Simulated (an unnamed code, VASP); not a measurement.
**ZrS2: VASP beside the unnamed code**

The input INCAR:

```
SYSTEM = ZrS2
PREC = Accurate
ENCUT = 400
EDIFF = 1E-6
ISMEAR = 0
SIGMA = 0.02
LREAL = .False.
LASPH = .True.
NELM = 120
ALGO = Normal
ISIF = 2
LWAVE = .False.
LCHARG = .False.
LDIPOL = .True.
IDIPOL = 3
DIPOL = 0.5 0.5 0.500
GGA = PE
IVDW = 12
NBANDS = 19
GGA_COMPAT = .False.
NELMDL = -8
```

The input KPOINTS:

```
regular mesh
0
Gamma
  9 9 1
  0 0 0
```

POSCAR

```
ZrS2
1.0
    3.7949344318      0.0000000000      0.0000000000
   -1.8974672159      3.2865096237      0.0000000000
    0.0000000000      0.0000000000     32.0000000000
Zr S
1 2
Direct
    0.0000000000      0.0000000000      0.5000000000
    0.3333333333      0.6666666667      0.5433745933
    0.6666666667      0.3333333333      0.4566254067
```

Input for the unnamed code:

```yaml
crystal:
  lattice:
    - [3.7949344318, 0.0, 0.0]
    - [-1.8974672159, 3.2865096237, 0.0]
    - [0.0, 0.0, 32.0]
  atoms:
    - { symbol: Zr, position: [0.0, 0.0, 0.5] }
    - { symbol: S, position: [0.3333333333, 0.6666666667, 0.5433745933] }
    - { symbol: S, position: [0.6666666667, 0.3333333333, 0.4566254067] }
  periodic: [true, true, false]
basis:
  ecutwfc: 420
kpoints:
  mp_grid: { grid: [9, 9, 1] }
hamiltonian:
  xc: pbe
  dispersion: d3bj
scf:
  occupations: { method: gaussian, width: 0.02 }
  n_extra_bands: 1
  eigensolver: { kind: davidson }
output:
  forces: true
  eigenvalues: true
  stress: true
```

Alike in both runs: task single point; functional PBE; dispersion D3(BJ); k mesh 9 × 9 × 1; occupations gaussian, width 0.02 eV; no spin polarisation.

|  | VASP | unnamed code |
| --- | --- | --- |
| version | VASP 6.6.1 | unnamed code |
| potentials or method | VASP PAW PBE potentials, release 64 (Zr_sv, S), cutoff 400 eV | scalar-relativistic, plane waves, PAW |
| valence electrons in the cell | 24 | 24 |

```csv
,VASP,unnamed code,unnamed code less VASP
gap on the k mesh at the Fermi level (eV),1.54,1.54,+0.004
rms of the force components (eV/Å),0.007,0.002,-0.0049
```

Atom by atom the forces differ by 0.005 eV/Å (rms over components).

Time and hardware:

|  | VASP | unnamed code |
| --- | --- | --- |
| wall time | not given | 10 s |
| run on | 1 core | 1 thread |
| processor | AMD EPYC 9R45 (Zen 5) | not recorded |
| launch command | `mpirun -np 1 vasp_std > vasp.out` | `dft run input.yaml --threads 1 --pin off --max-ram 3072MiB --backend cpu --events-out ev --progress --plain --runs-dir out` |

Each run was timed once on a shared host, so it is rough. A time includes anything else that the run computed. The unnamed code was a development build. These times show the scale of the cost.
